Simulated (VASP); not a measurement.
A run of VASP 6.6.1:

The input INCAR:

```
SYSTEM = HfTi2Ge3
PREC = Accurate
ENCUT = 500
EDIFF = 1E-6
ISMEAR = 0
SIGMA = 0.2
LREAL = .FALSE.
LASPH = .TRUE.
NELM = 120
ALGO = Normal
ISIF = 2
LWAVE = .FALSE.
LCHARG = .FALSE.
GGA = PE
NBANDS = 47
GGA_COMPAT = .FALSE.
```

File KPOINTS:

```
Automatic mesh
0
G
  5 5 2
  0 0 0
```

POSCAR

```
HfTi2Ge3
1.0
    3.4756701045      0.0000000000      0.0000000000
    0.0000000000      3.4756701045      0.0000000000
    0.0000000000      0.0000000000      8.4823707139
Hf Ti Ge
1 2 3
Direct
    0.0000000000      0.0000000000      0.0000000000
    0.0000000000      0.0000000000      0.6616370574
    0.0000000000      0.0000000000      0.3383629426
    0.5000000000      0.5000000000      0.8188675815
    0.5000000000      0.5000000000      0.1811324185
    0.5000000000      0.5000000000      0.5000000000
```

Potentials or basis: VASP PAW PBE potentials, release 64 (Hf_pv, Ti_sv, Ge_d).

The run is started by

```console
$ cat potpaw_PBE.64/Hf_pv/POTCAR potpaw_PBE.64/Ti_sv/POTCAR potpaw_PBE.64/Ge_d/POTCAR > POTCAR
$ mpirun -np 1 vasp_std > vasp.out
```

Hardware: 1 thread of Intel(R) Xeon(R) Processor (Emerald Rapids) (shared host).

Estimate the wall time of this run.

It took 61 s on 1 thread of Intel(R) Xeon(R) Processor (Emerald Rapids), with other jobs on the host, peak memory 0.24 GiB. Counts: scf iterations 17, k points 12.
